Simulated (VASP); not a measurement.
# KBr (Pm-3m) in VASP: a series of runs, part 2 of 2

VASP 6.6.1. The steps go on from the part before.

## Step 4: Single point, HSE06

POSCAR

```
KBr
1.0
    3.9758688753      0.0000000000      0.0000000000
    0.0000000000      3.9758688753      0.0000000000
    0.0000000000      0.0000000000      3.9758688753
K Br
1 1
Direct
    0.0000000000      0.0000000000      0.0000000000
    0.5000000000      0.5000000000      0.5000000000
```

INCAR.step1

```
ALGO = Normal
EDIFF = 1E-5
ENCUT = 520
GGA = PE
ISIF = 2
ISMEAR = 0
LASPH = True
LCHARG = False
LREAL = False
LWAVE = True
NBANDS = 15
NELM = 100
PREC = Accurate
SIGMA = 0.01
```

INCAR.step2

```
ALGO = Normal
EDIFF = 1E-6
ENCUT = 520
GGA = PE
HFSCREEN = 0.2079
ISIF = 2
ISMEAR = 0
ISTART = 1
LASPH = True
LCHARG = False
LHFCALC = True
LREAL = False
LWAVE = False
NBANDS = 15
NELM = 100
PREC = Accurate
PRECFOCK = Normal
SIGMA = 0.01
```

KPOINTS

```
k-points
0
Gamma
  4 4 4
```

Potentials or basis: VASP PAW PBE potentials, release 64 (K_sv, Br).

Launch:

```bash
cat potpaw_PBE.64/K_sv/POTCAR potpaw_PBE.64/Br/POTCAR > POTCAR
cp INCAR.step1 INCAR
mpirun -np 1 vasp_std > vasp.out
cp INCAR.step2 INCAR
mpirun -np 1 vasp_std > vasp.out
```

OUTCAR:

```text
EDIFF = 1E-6
   ENCUT = 520
   GGA = PE
   HFSCREEN = 0.2079
   ISIF = 2
   ISMEAR = 0
   ISTART = 1
   LASPH = True
   LHFCALC = True
   LREAL = False
   NELM = 100
   PREC = Accurate
   PRECFOCK = Normal

 ion  position               nearest neighbor table
   1  0.000  0.000  0.000-
   2  0.500  0.500  0.500-

  LATTYP: Found a simple cubic cell.
 ALAT       =     3.9758688753

  Lattice vectors:

 A1 = (   3.9758688753,   0.0000000000,   0.0000000000)
 A2 = (   0.0000000000,   3.9758688753,   0.0000000000)
 A3 = (   0.0000000000,   0.0000000000,   3.9758688753)

Analysis of symmetry for initial positions (statically):
=====================================================================
 Subroutine PRICEL returns:
 Original cell was already a primitive cell.

 Routine SETGRP: Setting up the symmetry group for a
 simple cubic supercell.

 Subroutine GETGRP returns: Found 48 space group operations
 (whereof 48 operations were pure point group operations)
 out of a pool of 48 trial point group operations.

[... 166 lines left out ...]
      2     -15.2981      2.00000
      3     -14.2470      2.00000
      4     -14.2470      2.00000
      5     -14.2470      2.00000
      6      -1.6324      2.00000
      7      -1.6324      2.00000
      8      -1.6324      2.00000
      9       3.8576      0.00000
     10       5.7095      0.00000
     11       5.7095      0.00000
     12      10.1032      0.00000
     13      10.1032      0.00000
     14      10.1032      0.00000
[... 149 lines left out ...]
      2     -14.8244      2.00000
      3     -14.3729      2.00000
      4     -14.3729      2.00000
      5     -14.3729      2.00000
      6      -2.9851      2.00000
      7      -2.9851      2.00000
      8      -2.9851      2.00000
      9       7.3730      0.00000
     10       7.3730      0.00000
     11       7.3730      0.00000
     12       9.9124      0.00000
     13       9.9124      0.00000
     14       9.9124      0.00000
     15      11.8977      0.00000

------------------------ aborting loop because EDIFF is reached ----------------------------------------

  FORCE on cell =-STRESS in cart. coord.  units (eV):
  Direction    XX          YY          ZZ          XY          YZ          ZX
  --------------------------------------------------------------------------------------
  -------------------------------------------------------------------------------------
  Total        0.2048988      0.2048988      0.2048988      0.0000000      0.0000000      0.0000000
  in kB        5.2234069      5.2234069      5.2234069      0.0000000      0.0000000      0.0000000
  external PRESSURE =       5.2234069 kB  Pullay stress =       0.0000000 kB

 VOLUME and BASIS-vectors are now :
 -----------------------------------------------------------------------------
  energy-cutoff  :      520.00
  volume of cell :       62.85
      direct lattice vectors                 reciprocal lattice vectors
     3.975868875  0.000000000  0.000000000     0.251517349  0.000000000  0.000000000
     0.000000000  3.975868875  0.000000000     0.000000000  0.251517349  0.000000000
     0.000000000  0.000000000  3.975868875     0.000000000  0.000000000  0.251517349

 POSITION                                       TOTAL-FORCE (eV/Angst)
 -----------------------------------------------------------------------------------
      0.00000      0.00000      0.00000         0.000000      0.000000      0.000000
      1.98793      1.98793      1.98793         0.000000      0.000000      0.000000
 -----------------------------------------------------------------------------------
    total drift:                               -0.000000     -0.000000     -0.000000

  FREE ENERGIE OF THE ION-ELECTRON SYSTEM (eV)
  ---------------------------------------------------
  free  energy   TOTEN  =        -7.0229942865 eV

  energy  without entropy=       -7.0229942865  energy(sigma->0) =       -7.02299429
```

OUTCAR.step1:

```text
EDIFF = 1E-5
   ENCUT = 520
   GGA = PE
   ISIF = 2
   ISMEAR = 0
[... 385 lines left out ...]
 -----------------------------------------------------------------------------------
      0.00000      0.00000      0.00000         0.000000      0.000000      0.000000
      1.98793      1.98793      1.98793         0.000000      0.000000      0.000000
 -----------------------------------------------------------------------------------
    total drift:                               -0.000000      0.000000     -0.000000

  FREE ENERGIE OF THE ION-ELECTRON SYSTEM (eV)
  ---------------------------------------------------
  free  energy   TOTEN  =        -6.0650176791 eV

  energy  without entropy=       -6.0650176791  energy(sigma->0) =       -6.06501768
```

Run time: 15 min. Hardware: 1 thread of Oxide Virtual Turin-like, shared host; peak memory 0.25 GiB.

Results:

```
Free energy            : -7.0230 eV
Pressure               : 0.5 GPa
Band gap on the k mesh : 5.19 eV (least direct gap 5.49 eV)
```

Caveat: the PAW data sets were made with another functional, which shifts forces and pressure a little. A k mesh can miss the band edges.

## Step 5: Single point, PBE0

POSCAR is that of step 4.

INCAR.step1

```
PREC = Accurate
ENCUT = 520
EDIFF = 1E-5
ISMEAR = 0
SIGMA = 0.01
LREAL = False
LASPH = True
NELM = 80
ALGO = Normal
ISIF = 2
LWAVE = True
LCHARG = False
GGA = PE
NBANDS = 15
```

INCAR.step2

```
PREC = Accurate
ENCUT = 520
EDIFF = 1E-7
ISMEAR = 0
SIGMA = 0.01
LREAL = False
LASPH = True
NELM = 80
ALGO = Normal
ISIF = 2
LWAVE = False
LCHARG = False
GGA = PE
LHFCALC = True
AEXX = 0.25
PRECFOCK = Normal
ISTART = 1
NBANDS = 15
```

KPOINTS

```
regular mesh
0
Gamma
  4 4 4
```

Launch:

```bash
cat potpaw_PBE.64/K_sv/POTCAR potpaw_PBE.64/Br/POTCAR > POTCAR
cp INCAR.step1 INCAR
mpirun -np 1 vasp_std > vasp.out
cp INCAR.step2 INCAR
mpirun -np 1 vasp_std > vasp.out
```

It took 16 min on 1 thread of Oxide Virtual Turin-like, shared host; peak memory 0.14 GiB.

Results (log left out):

```yaml
Free_energy: -7.5495 eV
Pressure: 0.4 GPa
Band_gap_on_the_k_mesh: 5.91 eV (least direct gap 6.22 eV)
```

Levels at points of the mesh, in eV from the valence-band top:
```csv
k point,band 5,band 6,band 7,band 8,band 9,band 10,band 11,band 12
"(0.00, 0.00, 0.00)",-12.94,-0.30,-0.30,-0.30,5.91,7.79,7.79,12.22
"(0.50, 0.00, 0.00)",-12.72,-2.26,-0.27,-0.27,8.62,9.37,10.07,10.89
"(0.50, 0.50, 0.00)",-12.89,-1.62,-1.62,0.00,7.16,8.62,10.31,10.31
"(0.50, 0.50, 0.50)",-13.06,-1.68,-1.68,-1.68,9.45,9.45,9.45,12.03
```

Caveat: the PAW data sets were made with another functional, which shifts forces and pressure a little. A k mesh can miss the band edges.

## Step 6: Single point, r2SCANh

POSCAR is that of step 5.

INCAR.step1

```
ALGO = Normal
EDIFF = 1E-5
ENCUT = 520
GGA = PE
ISIF = 2
ISMEAR = 0
LASPH = T
LCHARG = F
LREAL = F
LWAVE = T
NBANDS = 15
NELM = 80
PREC = Accurate
SIGMA = 0.01
```

INCAR.step2

```
AEXX = 0.1
ALGO = Normal
EDIFF = 1E-7
ENCUT = 520
ISIF = 2
ISMEAR = 0
ISTART = 1
LASPH = T
LCHARG = F
LHFCALC = T
LMIXTAU = T
LREAL = F
LWAVE = F
METAGGA = R2SCAN
NBANDS = 15
NELM = 80
PREC = Accurate
PRECFOCK = Normal
SIGMA = 0.01
```

KPOINTS

```
k-points
0
Gamma
  4 4 4
```

Potentials or basis: VASP PAW PBE potentials, release 64 (K_sv, Br).

Launch:

```bash
cat potpaw_PBE.64/K_sv/POTCAR potpaw_PBE.64/Br/POTCAR > POTCAR
cp INCAR.step1 INCAR
mpirun -np 1 vasp_std > vasp.out
cp INCAR.step2 INCAR
mpirun -np 1 vasp_std > vasp.out
```

Run time: 23 min. Hardware: 1 thread of Oxide Virtual Turin-like, shared host; peak memory 0.15 GiB.

Results (log left out):

```yaml
Free_energy: -22.0547 eV
Pressure: 0.0 GPa
Band_gap_on_the_k_mesh: 5.39 eV (least direct gap 5.68 eV)
```

Levels at points of the mesh, in eV from the valence-band top:
| k point | band 5 | band 6 | band 7 | band 8 | band 9 | band 10 | band 11 | band 12 |
| --- | --- | --- | --- | --- | --- | --- | --- | --- |
| (0.00, 0.00, 0.00) | -12.71 | -0.29 | -0.29 | -0.29 | 5.39 | 7.05 | 7.05 | 11.42 |
| (0.50, 0.00, 0.00) | -12.50 | -2.16 | -0.26 | -0.26 | 8.06 | 8.55 | 9.41 | 10.28 |
| (0.50, 0.50, 0.00) | -12.67 | -1.56 | -1.56 | 0.00 | 6.51 | 7.98 | 9.57 | 9.57 |
| (0.50, 0.50, 0.50) | -12.84 | -1.61 | -1.61 | -1.61 | 8.81 | 8.81 | 8.81 | 11.27 |

Caveat: the PAW data sets were made with another functional, which shifts forces and pressure a little. A k mesh can miss the band edges.

## Step 7: The runs side by side

```csv
task,level,spin,cell,k mesh,cutoff (eV),smearing,grid for exact exchange (PRECFOCK),share of exact exchange,screening parameter,gap on the mesh (eV),pressure (GPa)
single point,PBE,"non-collinear, zero start, SOC","a = 3.976 Å, 2 atoms",6 × 6 × 6,520,gaussian 0.01 eV,-,-,-,-,0.9
relaxation of cell and atoms,r2SCAN,off,"relaxed from a = 4.043 Å, 2 atoms",6 × 6 × 6,600,fermi-dirac 0.02 eV,-,-,-,4.77,0.0
single point,HSE06,off,"a = 3.976 Å, 2 atoms",4 × 4 × 4,520,gaussian 0.01 eV,Normal,0.25,0.2079 1/Å,5.19,0.5
single point,PBE0,off,"a = 3.976 Å, 2 atoms",4 × 4 × 4,520,gaussian 0.01 eV,Normal,0.25,-,5.91,0.4
single point,r2SCANh,off,"a = 3.976 Å, 2 atoms",4 × 4 × 4,520,gaussian 0.01 eV,Normal,0.1,-,5.39,0.0
```

Alike in all rows: potentials or basis VASP PAW PBE potentials, release 64 (K_sv, Br).

On the cell as given the gap runs from 5.19 eV (HSE06) to 5.91 eV (PBE0). The pressure there spans 0.0 GPa (r2SCANh) to 0.9 GPa (PBE); a positive pressure means that this level wants a larger cell, a negative one a smaller.

Caveats: the PAW data sets were made with another functional, which shifts forces and pressure a little (at least some runs).

Total energies depend on the potentials used, so only differences within one code and one set of settings carry meaning.
